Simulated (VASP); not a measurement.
# Nb2FeTeO6 (Fm-3m) in VASP: single point with r2SCAN

Aim: the single point of Nb2FeTeO6 with r2SCAN.

Everything below comes from runs of VASP 6.6.1. Logs are shortened: lines on timing, memory, paths and dates and some standing lists are left out, and cuts for length are marked.

## Step 1: The cell of the first run

Symmetry: Fm-3m, No. 225, cubic system. Conventional cell: a = 7.276 Å, b = 7.276 Å, c = 7.276 Å, α = 90.00°, β = 90.00°, γ = 90.00°. Within 2.3 Å of O (site symmetry 4mm) lie 1 Te at 1.74 Å and 1 Fe at 1.90 Å. Within 3.4 Å of Nb (site symmetry -43m) lie 12 O at 2.57 Å and 4 Te at 3.15 Å and 4 Fe at 3.15 Å. Within 2.3 Å of Te (site symmetry m-3m) lie 6 O at 1.74 Å. Within 2.5 Å of Fe (site symmetry m-3m) lie 6 O at 1.90 Å.

## Step 2: Single point, r2SCAN

File POSCAR:

```
Nb2FeTeO6
1.0
    0.0000000000      3.6377663800      3.6377663800
    3.6377663800      0.0000000000      3.6377663800
    3.6377663800      3.6377663800      0.0000000000
O Nb Te Fe
6 2 1 1
Direct
    0.7392000000      0.2608000000      0.2608000000
    0.2608000000      0.7392000000      0.2608000000
    0.2608000000      0.7392000000      0.7392000000
    0.7392000000      0.2608000000      0.7392000000
    0.2608000000      0.2608000000      0.7392000000
    0.7392000000      0.7392000000      0.2608000000
    0.2500000000      0.2500000000      0.2500000000
    0.7500000000      0.7500000000      0.7500000000
    0.5000000000      0.5000000000      0.5000000000
    0.0000000000      0.0000000000      0.0000000000
```

File INCAR.step1:

```
SYSTEM = Nb2FeTeO6
ALGO = Normal
EDIFF = 1E-4
ENCUT = 520
GGA = PE
ISMEAR = 0
LASPH = .True.
LCHARG = .False.
LREAL = .False.
LWAVE = .True.
NBANDS = 49
NELM = 60
PREC = Accurate
SIGMA = 0.0127
```

File INCAR.step2:

```
SYSTEM = Nb2FeTeO6
ALGO = Normal
EDIFF = 1E-6
ENCUT = 520
ISIF = 2
ISMEAR = 0
ISTART = 1
LASPH = .True.
LCHARG = .False.
LMIXTAU = .True.
LREAL = .False.
LWAVE = .False.
METAGGA = R2SCAN
NBANDS = 49
NELM = 60
PREC = Accurate
SIGMA = 0.0127
```

File KPOINTS:

```
k-points
0
Gamma
  4 4 4
  0 0 0
```

Potentials or basis: VASP PAW PBE potentials, release 64 (O, Nb_sv, Te, Fe).

On the command line:

```sh
$ cat potpaw_PBE.64/O/POTCAR potpaw_PBE.64/Nb_sv/POTCAR potpaw_PBE.64/Te/POTCAR potpaw_PBE.64/Fe/POTCAR > POTCAR
$ cp INCAR.step1 INCAR
$ mpirun -np 1 vasp_std > vasp.out
$ cp INCAR.step2 INCAR
$ mpirun -np 1 vasp_std > vasp.out
```

OUTCAR:

```text
SYSTEM = Nb2FeTeO6
   EDIFF = 1E-6
   ENCUT = 520
   ISIF = 2
   ISMEAR = 0
   ISTART = 1
   LASPH = .True.
   LREAL = .False.
   METAGGA = R2SCAN
   NELM = 60
   PREC = Accurate

 ion  position               nearest neighbor table
   1  0.739  0.261  0.261-   9 1.74  10 1.90
   2  0.261  0.739  0.261-   9 1.74  10 1.90
   3  0.261  0.739  0.739-   9 1.74  10 1.90
   4  0.739  0.261  0.739-   9 1.74  10 1.90
   5  0.261  0.261  0.739-   9 1.74  10 1.90
   6  0.739  0.739  0.261-   9 1.74  10 1.90
   7  0.250  0.250  0.250-   9 3.15   9 3.15   9 3.15   9 3.15
   8  0.750  0.750  0.750-   9 3.15   9 3.15   9 3.15   9 3.15
   9  0.500  0.500  0.500-   1 1.74   2 1.74   3 1.74   4 1.74   5 1.74   6 1.74   7 3.15   7 3.15
                             7 3.15   7 3.15   8 3.15   8 3.15   8 3.15   8 3.15
  10  0.000  0.000  0.000-   1 1.90   2 1.90   3 1.90   4 1.90   5 1.90   6 1.90

  LATTYP: Found a face centered cubic cell.
 ALAT       =     7.2755327600

  Lattice vectors:

 A1 = (   0.0000000000,   3.6377663800,   3.6377663800)
 A2 = (   3.6377663800,   0.0000000000,   3.6377663800)
 A3 = (   3.6377663800,   3.6377663800,   0.0000000000)

Analysis of symmetry for initial positions (statically):
=====================================================================
 Subroutine PRICEL returns:
 Original cell was already a primitive cell.

 Routine SETGRP: Setting up the symmetry group for a
 face centered cubic supercell.

 Subroutine GETGRP returns: Found 48 space group operations
 (whereof 48 operations were pure point group operations)
 out of a pool of 48 trial point group operations.

The static configuration has the point symmetry O_h .

Analysis of symmetry for dynamics (positions and initial velocities):
=====================================================================
 Subroutine PRICEL returns:
 Original cell was already a primitive cell.

 Routine SETGRP: Setting up the symmetry group for a
 face centered cubic supercell.

 Subroutine GETGRP returns: Found 48 space group operations
 (whereof 48 operations were pure point group operations)
 out of a pool of 48 trial point group operations.

The dynamic configuration has the point symmetry O_h .

 Subroutine INISYM returns: Found 48 space group operations
 (whereof 48 operations are pure point group operations),
 and found     1 'primitive' translations

----------------------------------------------------------------------------------------

                                     Primitive cell

  volume of cell :      96.2796

  direct lattice vectors                    reciprocal lattice vectors
     0.000000000  3.637766380  3.637766380    -0.137446979  0.137446979  0.137446979
     3.637766380  0.000000000  3.637766380     0.137446979 -0.137446979  0.137446979
     3.637766380  3.637766380  0.000000000     0.137446979  0.137446979 -0.137446979

  length of vectors
     5.144578551  5.144578551  5.144578551     0.238065151  0.238065151  0.238065151

  position of ions in fractional coordinates (direct lattice)
     0.739200000  0.260800000  0.260800000
     0.260800000  0.739200000  0.260800000
     0.260800000  0.739200000  0.739200000
     0.739200000  0.260800000  0.739200000
     0.260800000  0.260800000  0.739200000
     0.739200000  0.739200000  0.260800000
     0.250000000  0.250000000  0.250000000
     0.750000000  0.750000000  0.750000000
     0.500000000  0.500000000  0.500000000
     0.000000000  0.000000000  0.000000000

  ion indices of the primitive-cell ions
   primitive index   ion index
                 1           1
                 2           2
                 3           3
                 4           4
                 5           5
                 6           6
                 7           7
                 8           8
                 9           9
                10          10

----------------------------------------------------------------------------------------

 KPOINTS: k-points

Automatic generation of k-mesh.
 Grid dimensions read from file:
 generate k-points for:    4    4    4

 Generating k-lattice:

  Cartesian coordinates                     Fractional coordinates (reciprocal lattice)
    -0.034361745  0.034361745  0.034361745     0.250000000  0.000000000  0.000000000
     0.034361745 -0.034361745  0.034361745     0.000000000  0.250000000  0.000000000
     0.034361745  0.034361745 -0.034361745     0.000000000  0.000000000  0.250000000

  Length of vectors
     0.059516288  0.059516288  0.059516288

  Shift w.r.t. Gamma in fractional coordinates (k-lattice)
     0.000000000  0.000000000  0.000000000

 Subroutine IBZKPT returns following result:
 ===========================================

 Found      8 irreducible k-points:

 Following reciprocal coordinates:
            Coordinates               Weight
  0.000000  0.000000  0.000000      1.000000
  0.250000  0.000000  0.000000      8.000000
  0.500000  0.000000  0.000000      4.000000
  0.250000  0.250000  0.000000      6.000000
  0.500000  0.250000  0.000000     24.000000
 -0.250000  0.250000  0.000000     12.000000
  0.500000  0.500000  0.000000      3.000000
 -0.250000  0.500000  0.250000      6.000000
   k-points           NKPTS =      8   k-points in BZ     NKDIM =      8   number of bands    NBANDS=     49
   number of dos      NEDOS =    301   number of ions     NIONS =     10
   total plane-waves  NPLWV =  64000
   dimension x,y,z NGX =    40 NGY =   40 NGZ =   40
   dimension x,y,z NGXF=    80 NGYF=   80 NGZF=   80
   ions per type =               6   2   1   1
   NGX,Y,Z   is equivalent  to a cutoff of  12.93, 12.93, 12.93 a.u.
   NGXF,Y,Z  is equivalent  to a cutoff of  25.85, 25.85, 25.85 a.u.
 SYSTEM =  Nb2FeTeO6
   PREC   = accura    normal or accurate (medium, high low for compatibility)
   ISTART =      1    job   : 0-new  1-cont  2-samecut
   ICHARG =      0    charge: 1-file 2-atom 10-const
   ISPIN  =      1    spin polarized calculation?
   LNONCOLLINEAR =      F non collinear calculations
   LSORBIT =      F    spin-orbit coupling
   LASPH  =      T    aspherical Exc in radial PAW
   ENCUT  =  520.0 eV  38.22 Ry    6.18 a.u.   9.57  9.57  9.57*2*pi/ulx,y,z
   NELM   =     60;   NELMIN=  2; NELMDL=  0     # of ELM steps
   EDIFF  = 0.1E-05   stopping-criterion for ELM
   LREAL  =      F    real-space projection
   EDIFFG = 0.1E-04   stopping-criterion for IOM
   NSW    =      0    number of steps for IOM
   IBRION =     -1    ionic relax: 0-MD 1-quasi-New 2-CG
   NFREE  =      0    steps in history (QN), initial steepest desc. (CG)
   ISIF   =      2    stress and relaxation
   ISYM   =      2    0-nonsym 1-usesym 2-fastsym
   POTIM  = 0.5000    time-step for ionic-motion
   TEBEG  =    0.0;   TEEND  =   0.0 temperature during run
   PSTRESS=    0.0 pullay stress
   NELECT =      76.0000    total number of electrons
   NUPDOWN=      -1.0000    fix difference up-down
   EMIN   =  10.00;   EMAX   =-10.00  energy-range for DOS
   EFERMI =   0.00;   METHOD = LEGACY
   ISMEAR =     0;   SIGMA  =   0.01  broadening in eV -4-tet -1-fermi 0-gaus
   EFERMI_NEDOS =   21; number of points for ismear=-14 and -15
   IALGO  =     38    algorithm
   IMIX   =      4    mixing-type and parameters
     AMIX     =   0.40;   BMIX     =  1.00
     AMIX_MAG =   1.60;   BMIX_MAG =  1.00
  volume/ion in A,a.u.               =       9.63        64.97
  Fermi-wavevector in a.u.,A,eV,Ry     =   1.512985  2.859127 31.145408  2.289123
  Thomas-Fermi vector in A             =   2.622836
   LORBIT       =      0    0 simple, 1 ext, 2 COOP (PROOUT), +10 PAW based schemes
   METAGGA = R2SCAN    functional components
   LHFCALC =     F    Hartree Fock is set to
   AEXX    =    0.0000 exact exchange contribution
   IVDW    =     0    specifies the selected vdW correction
   LEPSILON=     F    determine dielectric tensor
   LRPA    =     F    only Hartree local field effects (RPA)
 non-spin polarized calculation
 Gauss-broadening in eV      SIGMA  =   0.01
  energy-cutoff  :      520.00
  volume of cell :       96.28
 maximum number of plane-waves:      2637
 NGX is ok and might be reduce to    40
   NGX = 19   NGY = 19   NGZ = 19

 number of electron      75.9999991 magnetization

 Free energy of the ion-electron system (eV)
  ---------------------------------------------------
  ext. energy  EPLUGINS =         0.00000000
  ---------------------------------------------------
  free energy    TOTEN  =      -125.45471929 eV

  energy without entropy =     -125.45276911  energy(sigma->0) =     -125.45374420

 E-fermi :  12.7481     XC(G=0): -13.4862

 val. band max:       12.7277422718   @ k =  -0.2500   0.2500   0.0000
 cond. band min:      12.7511804227   @ k =   0.2500   0.0000   0.0000
 fundamental gap:      0.0234381510
 Fermi energy:        12.7481339183

 k-point     1 :       0.0000    0.0000    0.0000
  band No.  band energies     occupation
      1     -45.5521      2.00000
      2     -45.5346      2.00000
      3     -21.0300      2.00000
      4     -21.0300      2.00000
      5     -21.0300      2.00000
      6     -20.9499      2.00000
[... 41 lines left out ...]
     48      14.5025      0.00000
     49      16.0294      0.00000

 k-point     2 :       0.2500    0.0000    0.0000
  band No.  band energies     occupation
      1     -45.5494      2.00000
      2     -45.5370      2.00000
      3     -21.0341      2.00000
      4     -21.0216      2.00000
      5     -21.0216      2.00000
      6     -20.9815      2.00000
[... 41 lines left out ...]
     48      15.2737      0.00000
     49      16.8602      0.00000

 k-point     3 :       0.5000    0.0000    0.0000
  band No.  band energies     occupation
      1     -45.5431      2.00000
      2     -45.5431      2.00000
      3     -21.0363      2.00000
      4     -21.0142      2.00000
      5     -20.9998      2.00000
      6     -20.9998      2.00000
[... 249 lines left out ...]
     48      18.3415      0.00000
     49      18.8467      0.00000

 k-point     8 :      -0.2500    0.5000    0.2500
  band No.  band energies     occupation
      1     -45.5430      2.00000
      2     -45.5430      2.00000
      3     -21.1114      2.00000
      4     -21.0869      2.00000
      5     -21.0032      2.00000
      6     -21.0032      2.00000
[... 41 lines left out ...]
     48      18.8958      0.00000
     49      18.9207      0.00000

------------------------ aborting loop because EDIFF is reached ----------------------------------------

  FORCE on cell =-STRESS in cart. coord.  units (eV):
  Direction    XX          YY          ZZ          XY          YZ          ZX
  --------------------------------------------------------------------------------------
  -------------------------------------------------------------------------------------
  Total       32.4941258     32.4941258     32.4941258      0.0000000      0.0000000     -0.0000000
  in kB      540.7307027    540.7307027    540.7307027      0.0000000      0.0000000     -0.0000000
  external PRESSURE =     540.7307027 kB  Pullay stress =       0.0000000 kB

 VOLUME and BASIS-vectors are now :
 -----------------------------------------------------------------------------
  energy-cutoff  :      520.00
  volume of cell :       96.28
      direct lattice vectors                 reciprocal lattice vectors
     0.000000000  3.637766380  3.637766380    -0.137446979  0.137446979  0.137446979
     3.637766380  0.000000000  3.637766380     0.137446979 -0.137446979  0.137446979
     3.637766380  3.637766380  0.000000000     0.137446979  0.137446979 -0.137446979

 POSITION                                       TOTAL-FORCE (eV/Angst)
 -----------------------------------------------------------------------------------
      1.89746      3.63777      3.63777        -5.937702     -0.000000     -0.000000
      3.63777      1.89746      3.63777         0.000000     -5.937702     -0.000000
      5.37807      3.63777      3.63777         5.937702     -0.000000     -0.000000
      3.63777      5.37807      3.63777         0.000000      5.937702     -0.000000
      3.63777      3.63777      1.89746         0.000000     -0.000000     -5.937702
      3.63777      3.63777      5.37807         0.000000     -0.000000      5.937702
      1.81888      1.81888      1.81888        -0.000000     -0.000000     -0.000000
      5.45665      5.45665      5.45665        -0.000000     -0.000000      0.000000
      3.63777      3.63777      3.63777         0.000000     -0.000000     -0.000000
      0.00000      0.00000      0.00000         0.000000     -0.000000      0.000000
 -----------------------------------------------------------------------------------
    total drift:                               -0.000000      0.000000      0.000000

  FREE ENERGIE OF THE ION-ELECTRON SYSTEM (eV)
  ---------------------------------------------------
  free  energy   TOTEN  =      -125.4547192901 eV

  energy  without entropy=     -125.4527691072  energy(sigma->0) =     -125.45374420
```

It took 4.5 min on 1 thread of Intel Xeon Platinum 8375C at 2.90GHz (Ice Lake), shared host; peak memory 0.27 GiB.

Results:

```
Free energy            : -125.4547 eV
Pressure               : 54.1 GPa
Largest force          : 5.938 eV/Å
Band gap on the k mesh : zero (band 38 reaches 12.85 eV, above the bottom of band 39 at 12.35 eV)
```

Forces on the atoms (eV/Å):
```
O   -5.938  0.000  0.000
O    0.000 -5.938  0.000
O    5.938  0.000  0.000
O    0.000  5.938  0.000
O    0.000  0.000 -5.938
O    0.000  0.000  5.938
Nb   0.000  0.000  0.000
Nb   0.000  0.000  0.000
Te   0.000  0.000  0.000
Fe   0.000  0.000  0.000
```

Caveat: the k points lie up to 0.37 Å⁻¹ apart; the PAW data sets were made with another functional, which shifts forces and pressure a little; spin-orbit coupling is left out, which moves the levels of the heavy elements; the run has no spin polarisation; semilocal functionals often make such compounds metallic where correlation or magnetic order opens a gap, which also shifts bond lengths.
